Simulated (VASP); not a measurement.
Input of a VASP 6.6.1 run:

File INCAR:

```
SYSTEM = Hf7Cl
PREC = Accurate
ENCUT = 600
EDIFF = 1E-6
ISMEAR = 0
SIGMA = 0.2
LREAL = .False.
LASPH = .True.
NELM = 80
ALGO = Normal
ISIF = 3
LWAVE = .False.
LCHARG = .False.
GGA = PE
IBRION = 2
NSW = 80
EDIFFG = -0.025
```

KPOINTS

```
Automatic mesh
0
Gamma
  6 6 1
  0 0 0
```

POSCAR

```
Hf7Cl
1.0
    3.1575169808      0.0136173681      0.0375265616
   -1.5669655037      2.7914846173     -0.0413108055
    0.2252448736     -0.1562731551     19.1480487892
Hf Cl
7 1
Direct
    0.3409430162      0.6529162797      0.8942100764
    0.3284008076      0.6760455966      0.1081759970
    0.3291113039      0.6626930717      0.6307860108
    0.0041099349      0.0126257566      0.4992747803
    0.0009404906      0.0089480760      0.2378349951
    0.3289392677      0.6585553712      0.3655343822
   -0.0192821156     -0.0107700503      0.7632785697
    0.0201706280      0.0056525652      0.0009051885
```

Potentials or basis: VASP PAW PBE potentials, release 64 (Hf_pv, Cl).

Run with:

```sh
$ cat potpaw_PBE.64/Hf_pv/POTCAR potpaw_PBE.64/Cl/POTCAR > POTCAR
$ mpirun -np 1 vasp_std > vasp.out
```

Estimate the relaxed cell.

a = 3.203 Å, b = 3.198 Å, c = 19.329 Å, α = 90.04°, β = 89.97°, γ = 119.93°.

What does it give for the band gap on the k mesh?

Zero (an odd number of electrons rules out a gap without spin polarisation).

What does it give for the relaxed volume?

21.45 Å³/atom.

The path:
```csv
step,energy change (eV),largest force (eV/Å),pressure (GPa),volume (Å³)
1,0.0000,0.4125,1.39,169.15
2,-0.0447,0.2386,-1.36,173.67
3,-0.0454,0.2561,-1.08,173.17
4,-0.0681,0.1477,0.04,171.42
5,-0.0683,0.1422,0.15,171.25
6,-0.0729,0.1168,0.04,171.49
7,-0.0765,0.0805,-0.15,171.97
8,-0.0788,0.0777,0.19,171.41
9,-0.0790,0.0757,0.32,171.20
10,-0.0804,0.0484,0.06,171.61
11,-0.0806,0.0350,-0.07,171.81
12,-0.0810,0.0276,-0.03,171.73
13,-0.0813,0.0246,0.04,171.57
```

Caveat: the k points lie up to 0.38 Å⁻¹ apart in the final cell, too coarse for converged energies and pressures of a metal; spin-orbit coupling is left out, which moves the levels of the heavy elements.

Cost: the PBE cell relaxation behind this (8 atoms in its input) took 49 min of wall time on one MPI rank of Intel Xeon Platinum 8488C (Sapphire Rapids). The host was shared with other jobs, which can slow a run.
